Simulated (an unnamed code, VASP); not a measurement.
# Li2O: VASP beside the unnamed code

```
Li O
1.0
    -0.02310    2.29795    2.29795
     2.29795   -0.02310    2.29795
     2.29795    2.29795   -0.02310
Li O
2 1
Direct
  0.25000 0.25000 0.25000
  0.75000 0.75000 0.75000
  0.00000 0.00000 0.00000
```

Change from the starting cell: equal xy, yz and zx shear strains of -1 %.

Alike in both runs: task single point; functional PBEsol; k mesh 9 × 9 × 9; occupations fermi-dirac, width 0.03 eV; no spin polarisation.

|  | VASP | unnamed code |
| --- | --- | --- |
| version | VASP 6.6.1 | unnamed code |
| potentials or method | VASP PAW PBE potentials, release 64 (Li_sv, O), cutoff 750 eV | all-electron LAPW, scalar-relativistic |

```csv
,VASP,unnamed code,unnamed code less VASP
gap on the k mesh at the Fermi level (eV),4.90,4.91,+0.007
pressure (GPa),-1.9,-2.1,-0.17
"traceless stress, the component that is largest in VASP (GPa)",0.56,0.55,-0.018
```

VASP's potentials were made for PBE, not for PBEsol. The unnamed code ran all-electron here, and VASP with PAW potentials.

Time and hardware:

|  | VASP | unnamed code |
| --- | --- | --- |
| wall time | not given | 12 s |
| run on | 1 core | 1 thread |
| processor | Intel Xeon Platinum 8259CL (Skylake/Cascade Lake) | Arm Neoverse V1 |
| launch command | `mpirun -np 1 vasp_std > vasp.out` | `dft run input.yaml --threads 1 --pin off --max-ram 4096MiB --backend cpu --events-out ev --progress --plain --runs-dir out` |

Each time is that of a single run on a shared host, so it is rough. A time includes anything else that the run computed. The unnamed code was a development build.
